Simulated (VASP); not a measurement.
# MnSi (P2_13) in VASP: relaxation of cell and atoms with PBEsol

Aim: the relaxation of cell and atoms of MnSi with PBEsol.

All numbers are computed with VASP 6.6.1; they aren't measurements. Logs are shortened: lines on timing, memory, paths and dates and some standing lists are left out, and cuts for length are marked.

### 1 The cell of the first run

The structure is cubic, space group P2_13 (No. 198). Conventional cell: a = 4.558 Å, b = 4.558 Å, c = 4.558 Å, α = 90.00°, β = 90.00°, γ = 90.00°. Within 3.0 Å of Mn (site symmetry 3) lie 7 Si at 2.31 to 2.55 Å and 6 Mn at 2.80 Å. Si (site symmetry 3) has 7 Mn at 2.31 to 2.55 Å and 6 Si at 2.82 Å within 3.0 Å.

### 2 Relaxation of cell and atoms, PBEsol, collinear spin, ferromagnetic start

The input, INCAR:

```
PREC = Accurate ; ENCUT = 500
EDIFF = 1E-7 ; ISMEAR = -1
SIGMA = 0.05 ; LREAL = F
LASPH = T ; NELM = 200
ALGO = Normal ; ISIF = 3
LWAVE = F ; LCHARG = F
ISPIN = 2 ; MAGMOM = 1 1 1 1 0 0 0 0
LORBIT = 11 ; LMAXMIX = 4
GGA = PS ; IBRION = 2
NSW = 80 ; EDIFFG = -0.003
GGA_COMPAT = F ; NELMIN = 4
KPAR = 4
```

The input, KPOINTS:

```
regular mesh
0
Gamma
  8 8 8
```

The input, POSCAR:

```
MnSi
1.0
    4.5580000000      0.0000000000      0.0000000000
    0.0000000000      4.5580000000      0.0000000000
    0.0000000000      0.0000000000      4.5580000000
Mn Si
4 4
Direct
    0.1370000000      0.1370000000      0.1370000000
    0.6370000000      0.3630000000      0.8630000000
    0.8630000000      0.6370000000      0.3630000000
    0.3630000000      0.8630000000      0.6370000000
    0.8450000000      0.8450000000      0.8450000000
    1.3450000000     -0.3450000000      0.1550000000
    0.1550000000      1.3450000000     -0.3450000000
   -0.3450000000      0.1550000000      1.3450000000
```

Potentials or basis: VASP PAW PBE potentials, release 64 (Mn_pv, Si).

Run with:

```
$ cat potpaw_PBE.64/Mn_pv/POTCAR potpaw_PBE.64/Si/POTCAR > POTCAR
$ mpirun -np 4 vasp_std > vasp.out
```

OUTCAR:

```text
PREC = Accurate
   ENCUT = 500
   EDIFF = 1E-7
   ISMEAR = -1
   LREAL = F
   LASPH = T
   NELM = 200
   ISIF = 3
   ISPIN = 2
   LORBIT = 11
   GGA = PS
   IBRION = 2
   NSW = 80
   EDIFFG = -0.003
   NELMIN = 4

 ion  position               nearest neighbor table
   1  0.137  0.137  0.137-   5 2.31   6 2.39   7 2.39   8 2.39   6 2.55   7 2.55   8 2.55   3 2.80
                             4 2.80   2 2.80   4 2.80   3 2.80   2 2.80
   2  0.637  0.363  0.863-   6 2.31   5 2.39   7 2.39   8 2.39   7 2.55   8 2.55   5 2.55   1 2.80
                             3 2.80   3 2.80   4 2.80   4 2.80   1 2.80
   3  0.863  0.637  0.363-   7 2.31   6 2.39   5 2.39   8 2.39   8 2.55   5 2.55   6 2.55   1 2.80
                             2 2.80   2 2.80   1 2.80   4 2.80   4 2.80
   4  0.363  0.863  0.637-   8 2.31   6 2.39   7 2.39   5 2.39   6 2.55   7 2.55   5 2.55   1 2.80
                             1 2.80   2 2.80   2 2.80   3 2.80   3 2.80
   5  0.845  0.845  0.845-   1 2.31   2 2.39   3 2.39   4 2.39   2 2.55   3 2.55   4 2.55   6 2.82
                             7 2.82   8 2.82   8 2.82   7 2.82   6 2.82
   6  0.345  0.655  0.155-   2 2.31   1 2.39   3 2.39   4 2.39   3 2.55   4 2.55   1 2.55   8 2.82
                             5 2.82   7 2.82   7 2.82   8 2.82   5 2.82
   7  0.155  0.345  0.655-   3 2.31   2 2.39   1 2.39   4 2.39   4 2.55   1 2.55   2 2.55   8 2.82
                             5 2.82   6 2.82   5 2.82   6 2.82   8 2.82
   8  0.655  0.155  0.345-   4 2.31   2 2.39   3 2.39   1 2.39   2 2.55   3 2.55   1 2.55   7 2.82
                             5 2.82   5 2.82   6 2.82   6 2.82   7 2.82

  LATTYP: Found a simple cubic cell.
 ALAT       =     4.5580000000

  Lattice vectors:

 A1 = (   4.5580000000,   0.0000000000,   0.0000000000)
 A2 = (   0.0000000000,   4.5580000000,   0.0000000000)
 A3 = (   0.0000000000,   0.0000000000,   4.5580000000)

Analysis of symmetry for initial positions (statically):
=====================================================================
 Subroutine PRICEL returns:
 Original cell was already a primitive cell.

 Routine SETGRP: Setting up the symmetry group for a
 simple cubic supercell.

 Subroutine GETGRP returns: Found 12 space group operations
 (whereof  3 operations were pure point group operations)
 out of a pool of 48 trial point group operations.

The static configuration has the point symmetry C_3 .
 The point group associated with its full space group is T   .

Analysis of symmetry for dynamics (positions and initial velocities):
=====================================================================
 Subroutine PRICEL returns:
 Original cell was already a primitive cell.

 Routine SETGRP: Setting up the symmetry group for a
 simple cubic supercell.

 Subroutine GETGRP returns: Found 12 space group operations
 (whereof  3 operations were pure point group operations)
 out of a pool of 48 trial point group operations.

The dynamic configuration has the point symmetry C_3 .
 The point group associated with its full space group is T   .

Analysis of structural, dynamic, and magnetic symmetry:
=====================================================================
 Subroutine PRICEL returns:
 Original cell was already a primitive cell.

 Routine SETGRP: Setting up the symmetry group for a
 simple cubic supercell.

 Subroutine GETGRP returns: Found 12 space group operations
 (whereof  3 operations were pure point group operations)
 out of a pool of 48 trial point group operations.

The overall configuration has the point symmetry C_3 .
 The point group associated with its full space group is T   .

 Subroutine INISYM returns: Found 12 space group operations
 (whereof  3 operations are pure point group operations),
 and found     1 'primitive' translations

----------------------------------------------------------------------------------------

                                     Primitive cell

  volume of cell :      94.6941

  direct lattice vectors                    reciprocal lattice vectors
     4.558000000  0.000000000  0.000000000     0.219394471  0.000000000  0.000000000
     0.000000000  4.558000000  0.000000000     0.000000000  0.219394471  0.000000000
     0.000000000  0.000000000  4.558000000     0.000000000  0.000000000  0.219394471

  length of vectors
     4.558000000  4.558000000  4.558000000     0.219394471  0.219394471  0.219394471

  position of ions in fractional coordinates (direct lattice)
     0.137000000  0.137000000  0.137000000
     0.637000000  0.363000000  0.863000000
     0.863000000  0.637000000  0.363000000
     0.363000000  0.863000000  0.637000000
[... 47 lines left out ...]
  0.375000  0.000000  0.000000      6.000000
  0.500000  0.000000  0.000000      3.000000
  0.125000  0.125000  0.000000     12.000000
[... 16 lines left out ...]
  0.250000  0.125000  0.125000     24.000000
  0.375000  0.125000  0.125000     24.000000
 [... further k-points ...]
   k-points           NKPTS =     45   k-points in BZ     NKDIM =     45   number of bands    NBANDS=     42
   number of dos      NEDOS =    301   number of ions     NIONS =      8
   total plane-waves  NPLWV =  46656
   dimension x,y,z NGX =    36 NGY =   36 NGZ =   36
   dimension x,y,z NGXF=    72 NGYF=   72 NGZF=   72
   ions per type =               4   4
   NGX,Y,Z   is equivalent  to a cutoff of  13.13, 13.13, 13.13 a.u.
   NGXF,Y,Z  is equivalent  to a cutoff of  26.26, 26.26, 26.26 a.u.
 SYSTEM =  unknown system
   PREC   = accura    normal or accurate (medium, high low for compatibility)
   ISTART =      0    job   : 0-new  1-cont  2-samecut
   ICHARG =      2    charge: 1-file 2-atom 10-const
   ISPIN  =      2    spin polarized calculation?
   LNONCOLLINEAR =      F non collinear calculations
   LSORBIT =      F    spin-orbit coupling
   LASPH  =      T    aspherical Exc in radial PAW
   ENCUT  =  500.0 eV  36.75 Ry    6.06 a.u.   8.31  8.31  8.31*2*pi/ulx,y,z
   NELM   =    200;   NELMIN=  4; NELMDL= -5     # of ELM steps
   EDIFF  = 0.1E-06   stopping-criterion for ELM
   LREAL  =      F    real-space projection
   EDIFFG = -.3E-02   stopping-criterion for IOM
   NSW    =     80    number of steps for IOM
   IBRION =      2    ionic relax: 0-MD 1-quasi-New 2-CG
   NFREE  =      1    steps in history (QN), initial steepest desc. (CG)
   ISIF   =      3    stress and relaxation
   ISYM   =      2    0-nonsym 1-usesym 2-fastsym
   POTIM  = 0.5000    time-step for ionic-motion
   TEBEG  =    0.0;   TEEND  =   0.0 temperature during run
   PSTRESS=    0.0 pullay stress
   NELECT =      68.0000    total number of electrons
   NUPDOWN=      -1.0000    fix difference up-down
   EMIN   =  10.00;   EMAX   =-10.00  energy-range for DOS
   EFERMI =   0.00;   METHOD = LEGACY
   ISMEAR =    -1;   SIGMA  =   0.05  broadening in eV -4-tet -1-fermi 0-gaus
   EFERMI_NEDOS =   21; number of points for ismear=-14 and -15
   IALGO  =     38    algorithm
   IMIX   =      4    mixing-type and parameters
     AMIX     =   0.40;   BMIX     =  1.00
     AMIX_MAG =   1.60;   BMIX_MAG =  1.00
  volume/ion in A,a.u.               =      11.84        79.88
  Fermi-wavevector in a.u.,A,eV,Ry     =   1.466010  2.770356 29.241426  2.149184
  Thomas-Fermi vector in A             =   2.581798
   LORBIT       =     11    0 simple, 1 ext, 2 COOP (PROOUT), +10 PAW based schemes
   GGA     = PS    functional components
   LHFCALC =     F    Hartree Fock is set to
   AEXX    =    0.0000 exact exchange contribution
   IVDW    =     0    specifies the selected vdW correction
   LEPSILON=     F    determine dielectric tensor
   LRPA    =     F    only Hartree local field effects (RPA)
 conjugate gradient relaxation of ions
 spin polarized calculation
  energy-cutoff  :      500.00
  volume of cell :       94.69
 maximum number of plane-waves:      2469
 NGX is ok and might be reduce to    36

--------------------------------------- Ionic step        1  -------------------------------------------

 number of electron      68.0000053 magnetization       3.9280595

 Free energy of the ion-electron system (eV)
  ---------------------------------------------------
  ext. energy  EPLUGINS =         0.00000000
  ---------------------------------------------------
  free energy    TOTEN  =       -66.13008539 eV

  energy without entropy =      -66.09196342  energy(sigma->0) =      -66.11102441

------------------------ aborting loop because EDIFF is reached ----------------------------------------

  FORCE on cell =-STRESS in cart. coord.  units (eV):
  Direction    XX          YY          ZZ          XY          YZ          ZX
  --------------------------------------------------------------------------------------
  -------------------------------------------------------------------------------------
  Total       -6.8677360     -6.8677360     -6.8677360      0.0000000      0.0000000      0.0000000
  in kB     -116.1986844   -116.1986844   -116.1986844      0.0000000      0.0000000      0.0000000
  external PRESSURE =    -116.1986844 kB  Pullay stress =       0.0000000 kB
[... 323 lines left out ...]
--------------------------------------- Ionic step        9  -------------------------------------------

 number of electron      68.0000013 magnetization       3.6351205

 Free energy of the ion-electron system (eV)
  ---------------------------------------------------
  ext. energy  EPLUGINS =         0.00000000
  ---------------------------------------------------
  free energy    TOTEN  =       -66.33033254 eV

  energy without entropy =      -66.28743701  energy(sigma->0) =      -66.30888477

 E-fermi :  11.4375     XC(G=0): -13.0843

 val. band max:       11.4370011884   @ k =   0.1250   0.1250   0.1250
 cond. band min:      11.4400272132   @ k =   0.3750   0.1250   0.0000
 fundamental gap:      0.0030260248
 Fermi energy:        11.4374967887

 spin component 1

 k-point     1 :       0.0000    0.0000    0.0000
  band No.  band energies     occupation
      1     -36.7412      1.00000
      2     -36.7412      1.00000
      3     -36.7412      1.00000
      4     -36.6607      1.00000
      5     -36.6607      1.00000
      6     -36.6607      1.00000
[... 1069 lines left out ...]
     41      14.0176      0.00000
     42      14.3372      0.00000

 [... further k-points ...]

 spin component 2

 k-point     1 :       0.0000    0.0000    0.0000
  band No.  band energies     occupation
      1     -35.8311      1.00000
      2     -35.8311      1.00000
      3     -35.8311      1.00000
      4     -35.7315      1.00000
      5     -35.6385      1.00000
      6     -35.6385      1.00000
[... 1106 lines left out ...]
  FREE ENERGIE OF THE ION-ELECTRON SYSTEM (eV)
  ---------------------------------------------------
  free  energy   TOTEN  =       -66.3303325398 eV

  energy  without entropy=      -66.2874370090  energy(sigma->0) =      -66.30888477

 reached required accuracy - stopping structural energy minimisation

 total charge

# of ion       s       p       d       tot
------------------------------------------
    1        0.348   6.413   5.331  12.092
    2        0.348   6.413   5.331  12.092
    3        0.348   6.413   5.331  12.092
    4        0.348   6.413   5.331  12.092
    5        0.744   0.923   0.000   1.667
    6        0.744   0.923   0.000   1.667
    7        0.744   0.923   0.000   1.667
    8        0.744   0.923   0.000   1.667
--------------------------------------------------
tot          4.368  29.343  21.325  55.036

 magnetization (x)

# of ion       s       p       d       tot
------------------------------------------
    1        0.000   0.006   0.947   0.953
    2        0.000   0.006   0.947   0.953
    3        0.000   0.006   0.947   0.953
    4        0.000   0.006   0.947   0.953
    5       -0.011  -0.030   0.000  -0.041
    6       -0.011  -0.030   0.000  -0.041
    7       -0.011  -0.030   0.000  -0.041
    8       -0.011  -0.030   0.000  -0.041
--------------------------------------------------
tot         -0.044  -0.095   3.789   3.650
```

Run time: 14 min. Hardware: 4 MPI ranks of Oxide Virtual Turin-like, shared host; peak memory 0.39 GiB.

Results:

- Free energy: -66.3303 eV
- Relaxed volume: 11.18 Å³/atom
- Relaxed cell: a = 4.472 Å, b = 4.472 Å, c = 4.472 Å, α = 90.00°, β = 90.00°, γ = 90.00°
- Space group after relaxing (to 0.1 Å): P2_13 (No. 198)
- Energy gained by relaxing: 25.0 meV/atom
- Ionic steps: 9
- Pressure after relaxing: 0.0 GPa
- Net moment: 3.64 μB per cell
- Site moments: Mn +0.95; Si -0.04 μB
- Valence electrons inside the program's atomic spheres: Mn 12.09; Si 1.67

The path:
| step | energy change (eV) | largest force (eV/Å) | pressure (GPa) | volume (Å³) |
| --- | --- | --- | --- | --- |
| 1 | 0.0000 | 0.1834 | -11.62 | 94.69 |
| 2 | 0.1404 | 0.5092 | 18.71 | 83.41 |
| 3 | -0.1991 | 0.0745 | -0.24 | 89.58 |
| 4 | -0.1991 | 0.0805 | 0.00 | 89.48 |
| 5 | -0.2001 | 0.0259 | 0.04 | 89.42 |
| 6 | -0.2002 | 0.0061 | 0.06 | 89.40 |
| 7 | -0.2002 | 0.0016 | -0.09 | 89.45 |
| 8 | -0.2002 | 0.0038 | -0.02 | 89.42 |
| 9 | -0.2002 | 0.0006 | -0.03 | 89.41 |

Final structure:
```xyz
8
Lattice="4.4716 0.0000 0.0000 0.0000 4.4716 0.0000 0.0000 0.0000 4.4716" Properties=species:S:1:pos:R:3 pbc="T T T"
Mn    0.6134    0.6134    0.6134
Mn    2.8492    1.6224    3.8583
Mn    3.8583    2.8492    1.6224
Mn    1.6224    3.8583    2.8492
Si    3.7802    3.7802    3.7802
Si    1.5444    2.9273    0.6914
Si    0.6914    1.5444    2.9273
Si    2.9273    0.6914    1.5444
```

Levels at points of the mesh, in eV from the Fermi level:
Spin up:
```
           k point  band 34  band 35  band 36  band 37  band 38  band 39
(0.00, 0.00, 0.00)    -0.28    -0.20    -0.20     0.88     0.88     0.88
(0.50, 0.00, 0.00)    -0.52    -0.02    -0.02     0.36     0.36     1.96
(0.50, 0.50, 0.00)    -1.01    -0.49    -0.49     0.85     0.85     1.43
(0.50, 0.50, 0.50)    -0.63    -0.63    -0.63     0.68     0.68     0.68
```
Spin down:
| k point | band 29 | band 30 | band 31 | band 32 | band 33 | band 34 | band 35 | band 36 |
| --- | --- | --- | --- | --- | --- | --- | --- | --- |
| (0.00, 0.00, 0.00) | -1.47 | -1.47 | -1.47 | 0.63 | 0.63 | 0.63 | 0.95 | 0.95 |
| (0.50, 0.00, 0.00) | -1.27 | -1.27 | -0.49 | -0.49 | 0.54 | 0.54 | 0.89 | 0.89 |
| (0.50, 0.50, 0.00) | -0.68 | -0.68 | -0.58 | -0.58 | -0.30 | -0.30 | 0.55 | 0.55 |
| (0.50, 0.50, 0.50) | 0.02 | 0.02 | 0.02 | 0.02 | 0.19 | 0.19 | 0.19 | 0.19 |

Caveat: the PAW data sets were made with another functional, which shifts forces and pressure a little.
